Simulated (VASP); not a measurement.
A run of VASP 6.6.1 is set up as follows.

INCAR

```
  PREC = Accurate
  ENCUT = 400
  EDIFF = 1E-8
  ISMEAR = -1
  SIGMA = 0.05
  LREAL = False
  LASPH = True
  NELM = 120
  ALGO = Normal
  ISIF = 2
  LWAVE = False
  LCHARG = False
  GGA = PE
  LEFG = True
  NBANDS = 11
  GGA_COMPAT = False
```

KPOINTS

```
Automatic mesh
0
Gamma
  13 13 13
```

Contents of POSCAR:

```
Sr
1.0
    3.9272532927      0.0000000000      0.0000000000
    0.0000000000      3.9272532927      0.0000000000
    0.0000000000      0.0000000000      3.9272532927
Sr
1
Direct
    0.0000000000      0.0000000000      0.0000000000
```

Potentials or basis: VASP PAW PBE potentials, release 64 (Sr_sv).

Launch:

```console
$ cat potpaw_PBE.64/Sr_sv/POTCAR > POTCAR
$ mpirun -np 1 vasp_std > vasp.out
```

Task: What does it give for the pressure?

Result: -0.4 GPa.

Task: Estimate the band gap on the k mesh.

Result: Zero (bands 5 and 6 overlap by 0.67 eV).

The VASP run behind this took 25 s (wall time) on one MPI rank of Intel Xeon (Emerald Rapids). The host was shared with other jobs, which can slow a run.
